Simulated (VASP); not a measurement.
# In15P16 (a cell with a defect) in VASP: notebook

Runs on In15P16 (a cell with a defect). Level: PBE. Tasks: single point.

All numbers are computed with VASP 6.6.1; they aren't measurements. Logs are shortened: lines on timing, memory, paths and dates and some standing lists are left out, and cuts for length are marked.

### Step 1. The cell of the first run

The cell holds a defect, 31 atoms: a = 10.233 Å, b = 10.233 Å, c = 10.233 Å, α = 109.47°, β = 109.47°, γ = 109.47°.

### Step 2. Single point, PBE

Input file INCAR:

```
  ALGO = Normal
  EDIFF = 1E-6
  ENCUT = 400
  GGA = PE
  GGA_COMPAT = F
  ISIF = 2
  ISMEAR = -1
  LASPH = T
  LCHARG = T
  LELF = T
  LREAL = Auto
  LVHAR = T
  LWAVE = F
  NBANDS = 158
  NELECT = 278.0
  NELM = 120
  PREC = Accurate
  SIGMA = 0.01
```

Input file KPOINTS:

```
k-points
0
Gamma
  1 1 1
```

Input file POSCAR:

```
In15P16
1.0
   -5.9082634700      5.9082634700     -5.9082634700
    5.9082634700      5.9082634700      5.9082634700
    5.9082634700     -5.9082634700     -5.9082634700
In P
15 16
Direct
    0.1747274822      0.1748834501      0.3828990551
    0.0050605394      0.2379397952      0.7446279304
    0.0103585428      0.4969662431      0.5060926134
   -0.0142915935      0.7223585275      0.2360167259
    0.2376513009      0.0053904163      0.7446972401
    0.2677218117      0.5143259970      0.2525020266
    0.2253357533      0.7532712484     -0.0083699720
    0.4967268327      0.0105928756      0.5060574084
    0.5142282526      0.2681108431      0.2526582485
    0.4938489989      0.4941226834     -0.0235658076
    0.5118706225      0.7498488384      0.7632560773
    0.7221760711     -0.0140705472      0.2359561328
    0.7529350244      0.2255565458     -0.0084544300
    0.7495857323      0.5122518681      0.7632956829
    0.7637786505      0.7641221525      0.5118085061
    0.0016156185      0.0019541275      0.7775409853
   -0.0118820023      0.2317016678      0.4824281304
    0.0036653748      0.4831255435      0.2489828031
   -0.0107044989      0.7727122399      0.0107215090
    0.2314637807     -0.0116761888      0.4825055644
    0.2451889641      0.2453735361      0.1947405538
    0.2508934321      0.5084739391     -0.0097405101
    0.2552748380      0.7578698077      0.7498975837
    0.4829756687      0.0039428675      0.2489878807
    0.5082113408      0.2512111228     -0.0096752625
    0.4676366438      0.4679169292      0.7076705400
    0.5089695162      0.7662512044      0.5125663429
    0.7723996269     -0.0104883610      0.0105921986
    0.7576151644      0.2555954906      0.7499228026
    0.7660701868      0.5093769117      0.5126403918
    0.7376541385      0.7378800086      0.2425466480
```

Potentials or basis: VASP PAW PBE potentials, release 64 (In_d, P).

Launch:

```
cat potpaw_PBE.64/In_d/POTCAR potpaw_PBE.64/P/POTCAR > POTCAR
mpirun -np 1 vasp_gam > vasp.out
```

OUTCAR:

```text
EDIFF = 1E-6
   ENCUT = 400
   GGA = PE
   ISIF = 2
   ISMEAR = -1
   LASPH = T
   LREAL = Auto
   NELECT = 278.0
   NELM = 120
   PREC = Accurate

 ion  position               nearest neighbor table
   1  0.175  0.175  0.383-  21 2.50  20 2.58  17 2.58  26 3.12   4 3.86  12 3.86
   2  0.005  0.238  0.745-  16 2.54  17 2.61  22 2.61  29 2.61   5 3.89  15 3.96
   3  0.010  0.497  0.506-  23 2.56  18 2.56  30 2.57  17 2.57
   4  0.986  0.722  0.236-  19 2.53  18 2.56  20 2.59  31 2.62   1 3.86  14 3.96
   5  0.238  0.005  0.745-  16 2.54  20 2.61  25 2.61  23 2.62   2 3.89  15 3.96
   6  0.268  0.514  0.253-  21 2.53  27 2.57  18 2.60  22 2.61
   7  0.225  0.753  0.992-  19 2.55  22 2.60  23 2.61  24 2.61  14 3.98
   8  0.497  0.011  0.506-  29 2.56  24 2.56  27 2.57  20 2.57
   9  0.514  0.268  0.253-  21 2.53  30 2.57  24 2.60  25 2.61
  10  0.494  0.494  0.976-  31 2.58  26 2.58  25 2.59  22 2.59  14 3.92  11 3.92
  11  0.512  0.750  0.763-  28 2.56  26 2.59  23 2.61  27 2.62  10 3.92  12 3.96  14 3.97  13 3.98

  12  0.722  0.986  0.236-  28 2.53  24 2.56  17 2.59  31 2.62   1 3.86  11 3.96
  13  0.753  0.226  0.992-  28 2.55  25 2.60  29 2.61  18 2.61  11 3.98
  14  0.750  0.512  0.763-  19 2.56  26 2.59  29 2.61  30 2.62  10 3.92   4 3.96  11 3.97   7 3.98

  15  0.764  0.764  0.512-  16 2.54  31 2.59  27 2.62  30 2.62   2 3.96   5 3.96
  16  0.002  0.002  0.778-   2 2.54   5 2.54  15 2.54
  17  0.988  0.232  0.482-   3 2.57   1 2.58  12 2.59   2 2.61
  18  0.004  0.483  0.249-   4 2.56   3 2.56   6 2.60  13 2.61
  19  0.989  0.773  0.011-   4 2.53   7 2.55  14 2.56
  20  0.231  0.988  0.483-   8 2.57   1 2.58   4 2.59   5 2.61
  21  0.245  0.245  0.195-   1 2.50   9 2.53   6 2.53
  22  0.251  0.508  0.990-  10 2.59   7 2.60   6 2.61   2 2.61
  23  0.255  0.758  0.750-   3 2.56   7 2.61  11 2.61   5 2.62
  24  0.483  0.004  0.249-  12 2.56   8 2.56   9 2.60   7 2.61
  25  0.508  0.251  0.990-  10 2.59  13 2.60   9 2.61   5 2.61
  26  0.468  0.468  0.708-  10 2.58  14 2.59  11 2.59   1 3.12
  27  0.509  0.766  0.513-   8 2.57   6 2.57  11 2.62  15 2.62
  28  0.772  0.990  0.011-  12 2.53  13 2.55  11 2.56
  29  0.758  0.256  0.750-   8 2.56  13 2.61  14 2.61   2 2.61
  30  0.766  0.509  0.513-   3 2.57   9 2.57  14 2.62  15 2.62
  31  0.738  0.738  0.243-  10 2.58  15 2.59  12 2.62   4 2.62

  LATTYP: Found a body centered cubic cell.
 ALAT       =    11.8165269400

  Lattice vectors:

 A1 = (  -5.9082634700,   5.9082634700,  -5.9082634700)
 A2 = (   5.9082634700,   5.9082634700,   5.9082634700)
 A3 = (   5.9082634700,  -5.9082634700,  -5.9082634700)

Analysis of symmetry for initial positions (statically):
=====================================================================
 Subroutine PRICEL returns:
 Original cell was already a primitive cell.

 Routine SETGRP: Setting up the symmetry group for a
 body centered cubic supercell.

 Subroutine GETGRP returns: Found  1 space group operations
 (whereof  1 operations were pure point group operations)
 out of a pool of 48 trial point group operations.

The static configuration has the point symmetry C_1 .

Analysis of symmetry for dynamics (positions and initial velocities):
=====================================================================
 Subroutine PRICEL returns:
 Original cell was already a primitive cell.

 Routine SETGRP: Setting up the symmetry group for a
 body centered cubic supercell.

 Subroutine GETGRP returns: Found  1 space group operations
 (whereof  1 operations were pure point group operations)
 out of a pool of 48 trial point group operations.

The dynamic configuration has the point symmetry C_1 .

 Subroutine INISYM returns: Found  1 space group operations
 (whereof  1 operations are pure point group operations),
 and found     1 'primitive' translations

----------------------------------------------------------------------------------------

                                     Primitive cell

  volume of cell :     824.9727

  direct lattice vectors                    reciprocal lattice vectors
    -5.908263470  5.908263470 -5.908263470     0.000000000  0.084627235 -0.084627235
     5.908263470  5.908263470  5.908263470     0.084627235  0.084627235  0.000000000
     5.908263470 -5.908263470 -5.908263470     0.084627235  0.000000000 -0.084627235

  length of vectors
    10.233412515 10.233412515 10.233412515     0.119680983  0.119680983  0.119680983

  position of ions in fractional coordinates (direct lattice)
     0.174727482  0.174883450  0.382899055
     0.005060539  0.237939795  0.744627930
     0.010358543  0.496966243  0.506092613
     0.985708407  0.722358527  0.236016726
     0.237651301  0.005390416  0.744697240
     0.267721812  0.514325997  0.252502027
[... 23 lines left out ...]
     0.766070187  0.509376912  0.512640392
     0.737654138  0.737880009  0.242546648

  ion indices of the primitive-cell ions
   primitive index   ion index
                 1           1
                 2           2
                 3           3
                 4           4
                 5           5
                 6           6
[... 23 lines left out ...]
                30          30
                31          31

----------------------------------------------------------------------------------------

 KPOINTS: k-points

Automatic generation of k-mesh.
 Grid dimensions read from file:
 generate k-points for:    1    1    1

 Generating k-lattice:

  Cartesian coordinates                     Fractional coordinates (reciprocal lattice)
     0.000000000  0.084627235 -0.084627235     1.000000000  0.000000000  0.000000000
     0.084627235  0.084627235  0.000000000     0.000000000  1.000000000  0.000000000
     0.084627235  0.000000000 -0.084627235     0.000000000  0.000000000  1.000000000

  Length of vectors
     0.119680983  0.119680983  0.119680983

  Shift w.r.t. Gamma in fractional coordinates (k-lattice)
     0.000000000  0.000000000  0.000000000

 Subroutine IBZKPT returns following result:
 ===========================================

 Found      1 irreducible k-points:

 Following reciprocal coordinates:
            Coordinates               Weight
  0.000000  0.000000  0.000000      1.000000
   k-points           NKPTS =      1   k-points in BZ     NKDIM =      1   number of bands    NBANDS=    158
   number of dos      NEDOS =    301   number of ions     NIONS =     31
   total plane-waves  NPLWV = 343000
   dimension x,y,z NGX =    70 NGY =   70 NGZ =   70
   dimension x,y,z NGXF=   140 NGYF=  140 NGZF=  140
   ions per type =              15  16
   NGX,Y,Z   is equivalent  to a cutoff of  11.37, 11.37, 11.37 a.u.
   NGXF,Y,Z  is equivalent  to a cutoff of  22.74, 22.74, 22.74 a.u.
 SYSTEM =  unknown system
   PREC   = accura    normal or accurate (medium, high low for compatibility)
   ISTART =      0    job   : 0-new  1-cont  2-samecut
   ICHARG =      2    charge: 1-file 2-atom 10-const
   ISPIN  =      1    spin polarized calculation?
   LNONCOLLINEAR =      F non collinear calculations
   LSORBIT =      F    spin-orbit coupling
   LASPH  =      T    aspherical Exc in radial PAW
   ENCUT  =  400.0 eV  29.40 Ry    5.42 a.u.  16.69 16.69 16.69*2*pi/ulx,y,z
   NELM   =    120;   NELMIN=  2; NELMDL= -5     # of ELM steps
   EDIFF  = 0.1E-05   stopping-criterion for ELM
   LREAL  =      T    real-space projection
   EDIFFG = 0.1E-04   stopping-criterion for IOM
   NSW    =      0    number of steps for IOM
   IBRION =     -1    ionic relax: 0-MD 1-quasi-New 2-CG
   NFREE  =      0    steps in history (QN), initial steepest desc. (CG)
   ISIF   =      2    stress and relaxation
   ISYM   =      2    0-nonsym 1-usesym 2-fastsym
   POTIM  = 0.5000    time-step for ionic-motion
   TEBEG  =    0.0;   TEEND  =   0.0 temperature during run
   PSTRESS=    0.0 pullay stress
   NELECT =     278.0000    total number of electrons
   NUPDOWN=      -1.0000    fix difference up-down
   EMIN   =  10.00;   EMAX   =-10.00  energy-range for DOS
   EFERMI =   0.00;   METHOD = LEGACY
   ISMEAR =    -1;   SIGMA  =   0.01  broadening in eV -4-tet -1-fermi 0-gaus
   EFERMI_NEDOS =   21; number of points for ismear=-14 and -15
   IALGO  =     38    algorithm
   IMIX   =      4    mixing-type and parameters
     AMIX     =   0.40;   BMIX     =  1.00
     AMIX_MAG =   1.60;   BMIX_MAG =  1.00
  volume/ion in A,a.u.               =      26.61       179.59
  Fermi-wavevector in a.u.,A,eV,Ry     =   1.139226  2.152825 17.658131  1.297836
  Thomas-Fermi vector in A             =   2.275930
   LORBIT       =      0    0 simple, 1 ext, 2 COOP (PROOUT), +10 PAW based schemes
   GGA     = PE    functional components
   LHFCALC =     F    Hartree Fock is set to
   AEXX    =    0.0000 exact exchange contribution
   IVDW    =     0    specifies the selected vdW correction
   LEPSILON=     F    determine dielectric tensor
   LRPA    =     F    only Hartree local field effects (RPA)
 non-spin polarized calculation
  energy-cutoff  :      400.00
  volume of cell :      824.97
 maximum number of plane-waves:      7458
 NGX is ok and might be reduce to    70
   NGX = 33   NGY = 33   NGZ = 33

 number of electron     278.0000012 magnetization

 Free energy of the ion-electron system (eV)
  ---------------------------------------------------
  ext. energy  EPLUGINS =         0.00000000
  ---------------------------------------------------
  free energy    TOTEN  =      -110.61750761 eV

  energy without entropy =     -110.61750759  energy(sigma->0) =     -110.61750760

 E-fermi :   5.1069     XC(G=0):  -9.1129

 val. band max:        4.9324985998   @ k =   0.0000   0.0000   0.0000
 cond. band min:       5.2811281114   @ k =   0.0000   0.0000   0.0000
 fundamental gap:      0.3486295116
 Fermi energy:         5.1069296523

 k-point     1 :       0.0000    0.0000    0.0000
  band No.  band energies     occupation
      1      -9.9200      2.00000
      2      -9.8851      2.00000
      3      -9.8395      2.00000
      4      -9.8301      2.00000
      5      -9.8172      2.00000
      6      -9.8090      2.00000
[... 143 lines left out ...]
    150       7.4158      0.00000
    151       7.4568      0.00000
 [bands above 151 left out]

------------------------ aborting loop because EDIFF is reached ----------------------------------------

  FORCE on cell =-STRESS in cart. coord.  units (eV):
  Direction    XX          YY          ZZ          XY          YZ          ZX
  --------------------------------------------------------------------------------------
  -------------------------------------------------------------------------------------
  Total       28.9281422     32.5271738     28.9527323      0.0350998     -0.0389430      0.6939790
  in kB       56.1812728     63.1709431     56.2290290      0.0681672     -0.0756312      1.3477748
  external PRESSURE =      58.5270816 kB  Pullay stress =       0.0000000 kB

 VOLUME and BASIS-vectors are now :
 -----------------------------------------------------------------------------
  energy-cutoff  :      400.00
  volume of cell :      824.97
      direct lattice vectors                 reciprocal lattice vectors
    -5.908263470  5.908263470 -5.908263470     0.000000000  0.084627235 -0.084627235
     5.908263470  5.908263470  5.908263470     0.084627235  0.084627235  0.000000000
     5.908263470 -5.908263470 -5.908263470     0.084627235  0.000000000 -0.084627235

 POSITION                                       TOTAL-FORCE (eV/Angst)
 -----------------------------------------------------------------------------------
      2.26319     -0.19667     -2.26135         0.576307      0.345048     -0.574220
      5.77537     -2.96375     -3.02355         0.008825     -0.029798     -0.050998
      5.86514      0.00728     -0.11512         0.023338      0.039737      0.075250
     -0.16149      8.69726     -2.95039        -0.044051      0.045562      0.091467
      3.02761     -2.96391     -5.77213         0.051787     -0.031912     -0.010451
      2.94885      3.12870     -0.03485        -0.032573     -0.046020     -0.053049
[... 23 lines left out ...]
      1.51220      4.50686     -4.54543        -0.009868     -0.029453      0.015281
      1.43436      7.28481     -1.43170        -0.032518     -0.008830      0.033283
 -----------------------------------------------------------------------------------
    total drift:                                0.005007     -0.002085     -0.002110

  FREE ENERGIE OF THE ION-ELECTRON SYSTEM (eV)
  ---------------------------------------------------
  free  energy   TOTEN  =      -110.6175076082 eV

  energy  without entropy=     -110.6175075881  energy(sigma->0) =     -110.61750760
```

Run time: 6.1 min. Hardware: 1 thread of Intel Xeon 8481C, shared host; peak memory 0.65 GiB.

What came out:

```yaml
Free_energy: -110.6175 eV
Largest_force: 0.884 eV/Å
```

Forces on the atoms (eV/Å):
```
In   0.576  0.345 -0.574
In   0.009 -0.030 -0.051
In   0.023  0.040  0.075
In  -0.044  0.046  0.091
In   0.052 -0.032 -0.010
In  -0.033 -0.046 -0.053
In   0.028 -0.028  0.009
In  -0.073  0.040 -0.024
In   0.050 -0.048  0.034
In  -0.033  0.009  0.034
In   0.008 -0.024 -0.002
In  -0.091  0.045  0.045
In  -0.008 -0.029 -0.030
In   0.001 -0.025 -0.010
In  -0.024  0.030  0.023
P   -0.028 -0.040  0.027
P    0.087 -0.036  0.055
P    0.013  0.029  0.027
P   -0.020  0.023  0.093
P   -0.057 -0.034 -0.086
P   -0.243 -0.116  0.242
P    0.013 -0.003 -0.022
P    0.008 -0.028  0.013
P   -0.025  0.030 -0.013
P    0.021 -0.003 -0.014
P   -0.043 -0.042  0.043
P   -0.018 -0.030  0.010
P   -0.093  0.022  0.021
P   -0.014 -0.027 -0.003
P   -0.010 -0.029  0.015
P   -0.033 -0.009  0.033
```

Levels at points of the mesh, in eV from the Fermi level:
| k point | band 137 | band 138 | band 139 | band 140 | band 141 | band 142 |
| --- | --- | --- | --- | --- | --- | --- |
| (0.00, 0.00, 0.00) | -0.31 | -0.21 | -0.17 | 0.17 | 1.01 | 1.20 |

Caveat: the k points lie up to 0.75 Å⁻¹ apart; the cell carries a net charge on a neutralising background, which shifts energy and pressure; the cell is charged against a uniform background, so pressure and absolute levels hang on convention; spin-orbit coupling is left out, which moves the levels of the heavy elements.

### Step 3. Single point, PBE, collinear spin

Input file INCAR:

```
PREC = Accurate
ENCUT = 400
EDIFF = 1E-6
ISMEAR = -1
SIGMA = 0.01
LREAL = Auto
LASPH = T
NELM = 200
ALGO = Normal
ISIF = 2
LWAVE = F
LCHARG = F
ISPIN = 2
MAGMOM = 0.05 0.01 0.01 0.01 0.01 0.01 0.01 0.01 0.01 0.01 0.01 0.01 0.01 0.01 0.01 0.02 0.04 0 0.02 0.04 0.05 0.02 0.02 0 0.02 0.02 0.03 0.02 0.02 0.03 0.02
LORBIT = 11
NUPDOWN = 1.0
GGA = PE
NBANDS = 162
NELECT = 277.0
GGA_COMPAT = F
```

Input file KPOINTS:

```
Automatic mesh
0
Gamma
  1 1 1
```

Input file POSCAR:

```
In15P16
1.0
   -5.9082634700      5.9082634700     -5.9082634700
    5.9082634700      5.9082634700      5.9082634700
    5.9082634700     -5.9082634700     -5.9082634700
In P
15 16
Direct
    0.0429530608      0.0426829307      0.1976954829
    0.0290584536      0.2623563604      0.7455881956
    0.0060408613      0.4893585932      0.5150287416
    0.0062647849      0.7285402931      0.2658865855
    0.2632747351      0.0283928604      0.7457781838
    0.2564332156      0.5016430826      0.2291098741
    0.2324527345      0.7714067802     -0.0045670780
    0.4899490374      0.0054019257      0.5152713679
    0.5020886450      0.2558856774      0.2293645175
    0.5151435808      0.5145043066      0.0020183596
    0.4937815510      0.7330034488      0.7594185707
    0.7286740041      0.0055657640      0.2656643543
    0.7720116957      0.2320536325     -0.0045333963
    0.7338336420      0.4932390058      0.7595252857
    0.7379139441      0.7373271389      0.5023672379
    0.0641066537      0.0633382384      0.8410967157
    0.0134491294      0.2318939409      0.4773469420
    0.0125216149      0.4807160369      0.2603218370
   -0.0161698950      0.7479137521      0.0163742698
    0.2327139788      0.0131901701      0.4777534912
    0.2095304325      0.2090638825      0.1061922007
    0.2644164411      0.5324330095     -0.0064471566
    0.2489046075      0.7680414936      0.7480202131
    0.4810025847      0.0118514518      0.2604145038
    0.5330906477      0.2638992841     -0.0061198185
    0.4634923635      0.4627505212      0.7223934785
    0.4965317669      0.7474526183      0.5090945106
    0.7481987766     -0.0167300427      0.0162523219
    0.7687780890      0.2482699032      0.7479885625
    0.7482118938      0.4960319584      0.5091955556
    0.7622551910      0.7617871178      0.2730095752
```

Potentials or basis: VASP PAW PBE potentials, release 64 (In_d, P).

Launch:

```
cat potpaw_PBE.64/In_d/POTCAR potpaw_PBE.64/P/POTCAR > POTCAR
mpirun -np 1 vasp_gam > vasp.out
```

It took 11 min on 1 thread of Oxide Virtual Turin-like, shared host; peak memory 0.9 GiB.

It converged, with:

```
Free energy                                           : -115.8963 eV
Largest force                                         : 0.040 eV/Å
Net moment                                            : 1.00 μB per cell
Site moments                                          : In +0.08, +0.02, +0.00, +0.01 (each value once); P +0.02, +0.00, +0.03, +0.01, +0.04 (each value once) μB
Valence electrons inside the program's atomic spheres : In 11.35, 11.44, 11.48, 11.45, 11.47, 11.43 (each value once); P 2.47, 2.49, 2.53, 2.52, 2.51 (each value once)
```

Forces on the atoms (eV/Å):
```
In   0.005  0.001 -0.006
In   0.002  0.002  0.004
In  -0.002 -0.006 -0.005
In  -0.003  0.000 -0.004
In  -0.003  0.001 -0.001
In  -0.001  0.007  0.004
In   0.004 -0.001  0.004
In   0.004 -0.004  0.003
In  -0.006  0.007  0.000
In  -0.007 -0.001  0.008
In  -0.003 -0.006 -0.008
In   0.004  0.002  0.002
In  -0.005 -0.002 -0.004
In   0.008 -0.005  0.002
In   0.002  0.001 -0.001
P    0.029 -0.001 -0.027
P    0.003 -0.006 -0.002
P    0.002  0.001  0.001
P   -0.006  0.002  0.003
P    0.002 -0.006 -0.001
P   -0.026  0.003  0.024
P   -0.001 -0.003 -0.003
P    0.003  0.000  0.004
P   -0.001  0.001 -0.002
P    0.003 -0.003  0.001
P    0.000  0.008  0.001
P    0.006  0.004  0.002
P   -0.003  0.003  0.006
P   -0.004 -0.001 -0.003
P   -0.001  0.003 -0.004
P   -0.005 -0.001  0.003
```

Caveat: the k points lie up to 0.75 Å⁻¹ apart; the cell carries a net charge on a neutralising background, which shifts energy and pressure; the cell is charged against a uniform background, so pressure and absolute levels hang on convention; spin-orbit coupling is left out, which moves the levels of the heavy elements; the total moment is fixed, so each spin has its own Fermi level and the state may be an excited one.

(Continued in part 2 of 2.)
